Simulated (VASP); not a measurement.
# Co (P6_3/mmc) in VASP: further runs

Co is run at these levels: PBE; tasks: single point.

All numbers are computed with VASP 6.6.1; they aren't measurements. Logs are shortened: lines on timing, memory, paths and dates and some standing lists are left out, and cuts for length are marked.

### Step 1. The cell of the first run

The structure is hexagonal, space group P6_3/mmc (No. 194). Conventional cell: a = 2.686 Å, b = 2.686 Å, c = 4.344 Å, α = 90.00°, β = 90.00°, γ = 120.00°. Co (site symmetry -6m2) has 12 Co at 2.67 to 2.69 Å within 3.5 Å.

### Step 2. Single point, PBE

Contents of INCAR:

```
ALGO     = Fast           # electronic algorithm
EDIFF    = 1E-6           # SCF threshold, eV
ENCUT    = 520            # plane-wave cutoff, eV
GGA      = PE             # functional
ISIF     = 2              # what is computed and relaxed
ISMEAR   = 0              # smearing method
LASPH    = T              # aspherical terms in the spheres
LCHARG   = F              # write CHGCAR
LREAL    = F              # projectors in reciprocal space
LWAVE    = F              # write WAVECAR
NBANDS   = 16             # bands
NELM     = 80             # most SCF steps
PREC     = Accurate       # precision mode
SIGMA    = 0.15           # smearing width, eV
```

Contents of KPOINTS:

```
k-points
0
Gamma
  24 24 12
```

Contents of POSCAR:

```
Co
1.0
    2.6858061516      0.0000000000      0.0000000000
   -1.3429030758      2.3259763569      0.0000000000
    0.0000000000      0.0000000000      4.3437604874
Co
2
Direct
    0.6666666667      0.3333333333      0.2500000000
    0.3333333333      0.6666666667      0.7500000000
```

Potentials or basis: VASP PAW PBE potentials, release 64 (Co).

On the command line:

```console
$ cat potpaw_PBE.64/Co/POTCAR > POTCAR
$ mpirun -np 1 vasp_std > vasp.out
```

OUTCAR:

```text
EDIFF = 1E-6
   ENCUT = 520
   GGA = PE
   ISIF = 2
   ISMEAR = 0
   LASPH = T
   LREAL = F
   NELM = 80
   PREC = Accurate

 ion  position               nearest neighbor table
   1  0.667  0.333  0.250-   2 2.67   2 2.67   2 2.67   2 2.67   2 2.67   2 2.67
   2  0.333  0.667  0.750-   1 2.67   1 2.67   1 2.67   1 2.67   1 2.67   1 2.67

  LATTYP: Found a hexagonal cell.
 ALAT       =     2.6858061516
 C/A-ratio  =     1.6173023078

  Lattice vectors:

 A1 = (   2.6858061516,   0.0000000000,   0.0000000000)
 A2 = (  -1.3429030758,   2.3259763569,   0.0000000000)
 A3 = (   0.0000000000,   0.0000000000,   4.3437604874)

Analysis of symmetry for initial positions (statically):
=====================================================================
 Subroutine PRICEL returns:
 Original cell was already a primitive cell.

 Routine SETGRP: Setting up the symmetry group for a
 hexagonal supercell.

 Subroutine GETGRP returns: Found 24 space group operations
 (whereof 12 operations were pure point group operations)
 out of a pool of 24 trial point group operations.

The static configuration has the point symmetry D_3d.
 The point group associated with its full space group is D_6h.

Analysis of symmetry for dynamics (positions and initial velocities):
=====================================================================
 Subroutine PRICEL returns:
 Original cell was already a primitive cell.

 Routine SETGRP: Setting up the symmetry group for a
 hexagonal supercell.

 Subroutine GETGRP returns: Found 24 space group operations
 (whereof 12 operations were pure point group operations)
 out of a pool of 24 trial point group operations.

The dynamic configuration has the point symmetry D_3d.
 The point group associated with its full space group is D_6h.

 Subroutine INISYM returns: Found 24 space group operations
 (whereof 12 operations are pure point group operations),
 and found     1 'primitive' translations

----------------------------------------------------------------------------------------

                                     Primitive cell

  volume of cell :      27.1360

  direct lattice vectors                    reciprocal lattice vectors
     2.685806152  0.000000000  0.000000000     0.372327690  0.214963492  0.000000000
    -1.342903076  2.325976357  0.000000000     0.000000000  0.429926984  0.000000000
     0.000000000  0.000000000  4.343760487     0.000000000  0.000000000  0.230215272

  length of vectors
     2.685806152  2.685806152  4.343760487     0.429926984  0.429926984  0.230215272

  position of ions in fractional coordinates (direct lattice)
     0.666666667  0.333333333  0.250000000
     0.333333333  0.666666667  0.750000000

  ion indices of the primitive-cell ions
   primitive index   ion index
                 1           1
                 2           2

----------------------------------------------------------------------------------------

 KPOINTS: k-points

Automatic generation of k-mesh.
 Grid dimensions read from file:
 generate k-points for:   24   24   12

 Generating k-lattice:

  Cartesian coordinates                     Fractional coordinates (reciprocal lattice)
     0.015513654  0.008956812  0.000000000     0.041666667 -0.000000000  0.000000000
     0.000000000  0.017913624  0.000000000     0.000000000  0.041666667  0.000000000
     0.000000000  0.000000000  0.019184606     0.000000000  0.000000000  0.083333333

  Length of vectors
     0.017913624  0.017913624  0.019184606

  Shift w.r.t. Gamma in fractional coordinates (k-lattice)
     0.000000000  0.000000000  0.000000000

 Subroutine IBZKPT returns following result:
 ===========================================

 Found    427 irreducible k-points:

 Following reciprocal coordinates:
            Coordinates               Weight
  0.000000  0.000000  0.000000      1.000000
  0.041667  0.000000  0.000000      6.000000
  0.083333  0.000000  0.000000      6.000000
  0.125000  0.000000  0.000000      6.000000
  0.166667 -0.000000  0.000000      6.000000
  0.208333  0.000000  0.000000      6.000000
[... 16 lines left out ...]
  0.416667  0.041667  0.000000     12.000000
  0.458333  0.041667  0.000000     12.000000
 [... further k-points ...]
   k-points           NKPTS =    427   k-points in BZ     NKDIM =    427   number of bands    NBANDS=     16
   number of dos      NEDOS =    301   number of ions     NIONS =      2
   total plane-waves  NPLWV =  12800
   dimension x,y,z NGX =    20 NGY =   20 NGZ =   32
   dimension x,y,z NGXF=    40 NGYF=   40 NGZF=   64
   ions per type =               2
   NGX,Y,Z   is equivalent  to a cutoff of  12.38, 12.38, 12.25 a.u.
   NGXF,Y,Z  is equivalent  to a cutoff of  24.76, 24.76, 24.49 a.u.
 SYSTEM =  unknown system
   PREC   = accura    normal or accurate (medium, high low for compatibility)
   ISTART =      0    job   : 0-new  1-cont  2-samecut
   ICHARG =      2    charge: 1-file 2-atom 10-const
   ISPIN  =      1    spin polarized calculation?
   LNONCOLLINEAR =      F non collinear calculations
   LSORBIT =      F    spin-orbit coupling
   LASPH  =      T    aspherical Exc in radial PAW
   ENCUT  =  520.0 eV  38.22 Ry    6.18 a.u.   4.99  4.99  8.08*2*pi/ulx,y,z
   NELM   =     80;   NELMIN=  2; NELMDL= -5     # of ELM steps
   EDIFF  = 0.1E-05   stopping-criterion for ELM
   LREAL  =      F    real-space projection
   EDIFFG = 0.1E-04   stopping-criterion for IOM
   NSW    =      0    number of steps for IOM
   IBRION =     -1    ionic relax: 0-MD 1-quasi-New 2-CG
   NFREE  =      0    steps in history (QN), initial steepest desc. (CG)
   ISIF   =      2    stress and relaxation
   ISYM   =      2    0-nonsym 1-usesym 2-fastsym
   POTIM  = 0.5000    time-step for ionic-motion
   TEBEG  =    0.0;   TEEND  =   0.0 temperature during run
   PSTRESS=    0.0 pullay stress
   NELECT =      18.0000    total number of electrons
   NUPDOWN=      -1.0000    fix difference up-down
   EMIN   =  10.00;   EMAX   =-10.00  energy-range for DOS
   EFERMI =   0.00;   METHOD = LEGACY
   ISMEAR =     0;   SIGMA  =   0.15  broadening in eV -4-tet -1-fermi 0-gaus
   EFERMI_NEDOS =   21; number of points for ismear=-14 and -15
   IALGO  =     68    algorithm
   IMIX   =      4    mixing-type and parameters
     AMIX     =   0.40;   BMIX     =  1.00
     AMIX_MAG =   1.60;   BMIX_MAG =  1.00
  volume/ion in A,a.u.               =      13.57        91.56
  Fermi-wavevector in a.u.,A,eV,Ry     =   1.427744  2.698045 27.734842  2.038453
  Thomas-Fermi vector in A             =   2.547881
   LORBIT       =      0    0 simple, 1 ext, 2 COOP (PROOUT), +10 PAW based schemes
   GGA     = PE    functional components
   LHFCALC =     F    Hartree Fock is set to
   AEXX    =    0.0000 exact exchange contribution
   IVDW    =     0    specifies the selected vdW correction
   LEPSILON=     F    determine dielectric tensor
   LRPA    =     F    only Hartree local field effects (RPA)
 non-spin polarized calculation
 RMM-DIIS sequential band-by-band and
 Gauss-broadening in eV      SIGMA  =   0.15
  energy-cutoff  :      520.00
  volume of cell :       27.14
 maximum number of plane-waves:       760
 NGX is ok and might be reduce to    20
   NGX =  9   NGY =  9   NGZ = 17

 number of electron      18.0000010 magnetization

 Free energy of the ion-electron system (eV)
  ---------------------------------------------------
  ext. energy  EPLUGINS =         0.00000000
  ---------------------------------------------------
  free energy    TOTEN  =       -12.72663648 eV

  energy without entropy =      -12.62968172  energy(sigma->0) =      -12.67815910

 E-fermi :   7.1688     XC(G=0): -12.1539

 val. band max:        7.1684288593   @ k =   0.3333   0.2500   0.3333
 cond. band min:       7.1692582512   @ k =   0.3750   0.1250   0.0000
 fundamental gap:      0.0008293919
 Fermi energy:         7.1688131253

 k-point     1 :       0.0000    0.0000    0.0000
  band No.  band energies     occupation
      1      -0.2548      2.00000
      2       3.7078      2.00000
      3       5.8862      2.00000
      4       5.9235      2.00000
      5       5.9235      2.00000
      6       6.1571      2.00000
[... 8 lines left out ...]
     15      28.2864      0.00000
     16      28.2864      0.00000

 k-point     2 :       0.0417    0.0000    0.0000
  band No.  band energies     occupation
      1      -0.2031      2.00000
      2       3.7401      2.00000
      3       5.8252      2.00000
      4       5.9451      2.00000
      5       5.9783      2.00000
      6       6.1456      2.00000
[... 8 lines left out ...]
     15      27.6026      0.00000
     16      27.6218      0.00000

 k-point     3 :       0.0833    0.0000    0.0000
  band No.  band energies     occupation
      1      -0.0488      2.00000
      2       3.8335      2.00000
      3       5.7362      2.00000
      4       6.0087      2.00000
      5       6.0445      2.00000
      6       6.1192      2.00000
[... 8 lines left out ...]
     15      26.5757      0.00000
     16      27.1705      0.00000

 k-point     4 :       0.1250    0.0000    0.0000
  band No.  band energies     occupation
      1       0.2053      2.00000
      2       3.9777      2.00000
      3       5.6334      2.00000
      4       5.9720      2.00000
      5       6.0389      2.00000
      6       6.1117      2.00000
[... 8 lines left out ...]
     15      25.5332      0.00000
     16      26.7717      0.00000
[... 324 lines left out ...]
 k-point    22 :       0.3750    0.0417    0.0000
  band No.  band energies     occupation
      1       3.4154      2.00000
      2       4.3823      2.00000
      3       4.5684      2.00000
      4       5.4376      2.00000
      5       5.8365      2.00000
      6       5.9912      2.00000
[... 8 lines left out ...]
     15      20.1924      0.00000
     16      20.3939      0.00000

 k-point    23 :       0.4167    0.0417    0.0000
  band No.  band energies     occupation
      1       3.7634      2.00000
      2       4.3096      2.00000
      3       4.4986      2.00000
      4       5.5419      2.00000
      5       5.8089      2.00000
      6       5.9498      2.00000
[... 8 lines left out ...]
     15      19.3371      0.00000
     16      19.7119      0.00000

 k-point    24 :       0.4583    0.0417    0.0000
  band No.  band energies     occupation
      1       3.9503      2.00000
      2       4.2515      2.00000
      3       4.4639      2.00000
      4       5.6240      2.00000
      5       5.7953      2.00000
      6       5.9278      2.00000
[... 8 lines left out ...]
     15      18.6027      0.00000
     16      18.9904      0.00000

 [... further k-points ...]
[... 5 lines left out ...]
  --------------------------------------------------------------------------------------
  -------------------------------------------------------------------------------------
  Total       -5.8607823     -5.8607823     -6.0615588      0.0000000      0.0000000      0.0000000
  in kB     -346.0352517   -346.0352517   -357.8895944      0.0000000      0.0000000      0.0000000
  external PRESSURE =    -349.9866993 kB  Pullay stress =       0.0000000 kB

 VOLUME and BASIS-vectors are now :
 -----------------------------------------------------------------------------
  energy-cutoff  :      520.00
  volume of cell :       27.14
      direct lattice vectors                 reciprocal lattice vectors
     2.685806152  0.000000000  0.000000000     0.372327690  0.214963492  0.000000000
    -1.342903076  2.325976357  0.000000000     0.000000000  0.429926984  0.000000000
     0.000000000  0.000000000  4.343760487     0.000000000  0.000000000  0.230215272

 POSITION                                       TOTAL-FORCE (eV/Angst)
 -----------------------------------------------------------------------------------
      1.34290      0.77533      1.08594         0.000000     -0.000000      0.000000
     -0.00000      1.55065      3.25782        -0.000000      0.000000      0.000000
 -----------------------------------------------------------------------------------
    total drift:                               -0.000000      0.000000     -0.000000

  FREE ENERGIE OF THE ION-ELECTRON SYSTEM (eV)
  ---------------------------------------------------
  free  energy   TOTEN  =       -12.7266364791 eV

  energy  without entropy=      -12.6296817163  energy(sigma->0) =      -12.67815910
```

Wall time 83 s (1 thread of Intel Xeon Platinum 8559C (Emerald Rapids), shared host); peak memory 0.26 GiB.

Results:

| Item | Value |
| --- | --- |
| Free energy | -12.7266 eV |
| Pressure | -35.0 GPa |
| Band gap on the k mesh | zero (band 9 reaches 7.41 eV, above the bottom of band 10 at 6.40 eV) |

Stress tensor (GPa, compression positive):
```
-34.60   0.00   0.00
  0.00 -34.60   0.00
  0.00   0.00 -35.79
```

Levels at points of the mesh, in eV from the Fermi level:
| k point | band 6 | band 7 | band 8 | band 9 | band 10 | band 11 | band 12 | band 13 |
| --- | --- | --- | --- | --- | --- | --- | --- | --- |
| (0.00, 0.00, 0.00) | -1.01 | -1.01 | -0.75 | -0.75 | 0.07 | 0.07 | 0.28 | 5.30 |
| (0.50, 0.00, 0.00) | -1.24 | -0.99 | 0.17 | 0.24 | 0.28 | 1.53 | 3.00 | 8.51 |
| (0.00, 0.00, 0.50) | -1.30 | -1.30 | -1.30 | -0.16 | -0.16 | -0.16 | -0.16 | 13.06 |
| (0.50, 0.00, 0.50) | -0.65 | -0.18 | -0.18 | 0.24 | 0.24 | 1.72 | 1.72 | 6.10 |

Caveat: the run has no spin polarisation. Spin polarisation is off, so any magnetic state and its effect on volume and gap are missing.

### Step 3. Single point, PBE

This run uses another cell than the first one, of 9.04 Å³/atom, 0.667 times its volume.

Contents of INCAR:

```
SYSTEM = Co
  ALGO = Normal
  EDIFF = 1E-6
  ENCUT = 520
  GGA = PE
  ISIF = 2
  ISMEAR = 0
  LASPH = .True.
  LCHARG = .True.
  LELF = .True.
  LREAL = .False.
  LVHAR = .True.
  LWAVE = .False.
  NBANDS = 16
  NELM = 80
  PREC = Accurate
  SIGMA = 0.15
```

Contents of KPOINTS:

```
k-points
0
Gamma
  24 24 12
  0 0 0
```

Contents of POSCAR:

```
Co
1.0
    2.3462389646      0.0000000000      0.0000000000
   -1.1731194823      2.0319025467      0.0000000000
    0.0000000000      0.0000000000      3.7945776923
Co
2
Direct
    0.6666666667      0.3333333333      0.2500000000
    0.3333333333      0.6666666667      0.7500000000
```

Potentials or basis: VASP PAW PBE potentials, release 64 (Co).

On the command line:

```console
$ cat potpaw_PBE.64/Co/POTCAR > POTCAR
$ mpirun -np 1 vasp_std > vasp.out
```

Run time: 53 s. Hardware: 1 thread of Intel Xeon Platinum 8559C (Emerald Rapids), shared host; peak memory 0.21 GiB.

The run converged. Its results:

| Quantity | Value |
| --- | --- |
| Free energy | -13.3623 eV |
| Pressure | 44.5 GPa |
| Band gap on the k mesh | zero (band 9 reaches 13.61 eV, above the bottom of band 10 at 11.74 eV) |

Stress tensor (GPa, compression positive):
```
44.68  0.00  0.00
 0.00 44.68  0.00
 0.00  0.00 44.14
```

Levels at points of the mesh, in eV from the Fermi level:
```tsv
k point	band 5	band 6	band 7	band 8	band 9	band 10	band 11	band 12	band 13	band 14
(0.00, 0.00, 0.00)	-2.32	-1.87	-1.87	-1.39	-1.39	-0.24	0.11	0.11	8.47	23.32
(0.50, 0.00, 0.00)	-2.54	-2.29	-1.82	0.31	0.44	0.52	2.29	4.66	11.37	12.27
(0.00, 0.00, 0.50)	-2.40	-2.40	-2.40	-2.40	-0.30	-0.30	-0.30	-0.30	17.32	17.32
(0.50, 0.00, 0.50)	-1.24	-1.24	-0.46	-0.46	0.43	0.43	2.12	2.12	9.37	9.37
```

Caveat: the run has no spin polarisation. Spin polarisation is off, so any magnetic state and its effect on volume and gap are missing.

### Step 4. Single point, PBE

This run uses another cell than the first one, of 9.95 Å³/atom, 0.733 times its volume.

Contents of INCAR:

```
PREC     = Accurate       # precision mode
ENCUT    = 520            # plane-wave cutoff, eV
EDIFF    = 1E-6           # SCF threshold, eV
ISMEAR   = 0              # smearing method
SIGMA    = 0.15           # smearing width, eV
LREAL    = False          # projectors in reciprocal space
LASPH    = True           # aspherical terms in the spheres
NELM     = 100            # most SCF steps
ALGO     = Normal         # electronic algorithm
ISIF     = 2              # what is computed and relaxed
LWAVE    = False          # write WAVECAR
LCHARG   = True           # write CHGCAR
GGA      = PE             # functional
LELF     = True           # ELF
LVHAR    = True         
NBANDS   = 16             # bands
```

Contents of KPOINTS:

```
regular mesh
0
Gamma
  24 24 12
```

Contents of POSCAR:

```
Co
1.0
    2.4220163998      0.0000000000      0.0000000000
   -1.2110081999      2.0975277306      0.0000000000
    0.0000000000      0.0000000000      3.9171327130
Co
2
Direct
    0.6666666667      0.3333333333      0.2500000000
    0.3333333333      0.6666666667      0.7500000000
```

On the command line:

```console
$ cat potpaw_PBE.64/Co/POTCAR > POTCAR
$ mpirun -np 1 vasp_std > vasp.out
```

Wall time 55 s (1 thread of Intel Xeon Platinum 8559C (Emerald Rapids), shared host); peak memory 0.22 GiB.

Results (log left out):

```yaml
Free_energy: -13.6499 eV
Pressure: 9.8 GPa
Band_gap_on_the_k_mesh: zero (band 9 reaches 11.90 eV, above the bottom of band 10 at 10.28 eV)
```

Stress tensor (GPa, compression positive):
```
10.09  0.00  0.00
 0.00 10.09  0.00
 0.00  0.00  9.26
```

Levels at points of the mesh, in eV from the Fermi level:
| k point | band 6 | band 7 | band 8 | band 9 | band 10 | band 11 | band 12 | band 13 |
| --- | --- | --- | --- | --- | --- | --- | --- | --- |
| (0.00, 0.00, 0.00) | -1.62 | -1.62 | -1.20 | -1.20 | -0.13 | 0.10 | 0.10 | 7.59 |
| (0.50, 0.00, 0.00) | -1.99 | -1.58 | 0.27 | 0.38 | 0.45 | 2.06 | 4.19 | 10.59 |
| (0.00, 0.00, 0.50) | -2.08 | -2.08 | -2.08 | -0.26 | -0.26 | -0.26 | -0.26 | 16.22 |
| (0.50, 0.00, 0.50) | -1.07 | -0.39 | -0.39 | 0.38 | 0.38 | 1.98 | 1.98 | 8.47 |

Caveat: the run has no spin polarisation. Spin polarisation is off, so any magnetic state and its effect on volume and gap are missing.

### Step 5. Summary

| cell | gap on the mesh (eV) | pressure (GPa) |
| --- | --- | --- |
| a = 2.686, b = 2.686, c = 4.344 Å, angles 90.0, 90.0, 120.0°, 2 atoms | none | -35.0 |
| a = 2.346, b = 2.346, c = 3.795 Å, angles 90.0, 90.0, 120.0°, 2 atoms | none | 44.5 |
| a = 2.422, b = 2.422, c = 3.917 Å, angles 90.0, 90.0, 120.0°, 2 atoms | none | 9.8 |

Alike in all rows: task single point; level PBE; potentials or basis VASP PAW PBE potentials, release 64 (Co); no spin polarisation; k mesh 24 × 24 × 12; cutoff (eV) 520; smearing gaussian 0.15 eV.

Caveats: the run has no spin polarisation.

Total energies depend on the potentials used, so only differences within one code and one set of settings carry meaning.
